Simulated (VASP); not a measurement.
A run of VASP 6.6.1:

INCAR

```
PREC = Accurate
ENCUT = 520
EDIFF = 1E-6
ISMEAR = 0
SIGMA = 0.05
LREAL = F
LASPH = T
NELM = 120
ALGO = Normal
ISIF = 2
LWAVE = F
LCHARG = T
LDIPOL = T
IDIPOL = 3
DIPOL = 0.5 0.5 0.381
GGA = PE
IVDW = 12
LELF = T
LVHAR = T
LVACPOTAV = T
NBANDS = 16
GGA_COMPAT = F
NELMDL = -8
```

Contents of KPOINTS:

```
Automatic mesh
0
Gamma
  9 9 1
```

File POSCAR:

```
AlN
1.0
    3.1210850460      0.0000000000      0.0000000000
   -1.5605425230      2.7029389372      0.0000000000
    0.0000000000      0.0000000000     17.5000000000
Al N
2 2
Direct
    0.3333333333      0.6666666667      0.2571428571
    0.3333333333      0.6666666667      0.5057142857
    0.6666666667      0.3333333333      0.2571428571
    0.6666666667      0.3333333333      0.5057142857
```

Potentials or basis: VASP PAW PBE potentials, release 64 (Al, N).

Launch:

```sh
$ cat potpaw_PBE.64/Al/POTCAR potpaw_PBE.64/N/POTCAR > POTCAR
$ mpirun -np 1 vasp_std > vasp.out
```

Hardware: 1 thread of Intel Xeon 8481C (shared host).

Task: How long does it take, and how much memory?

Result: Run time: 31 s on 1 thread of Intel Xeon 8481C (shared host), peak memory 0.27 GiB. Counts: scf iterations 22, k points 12.
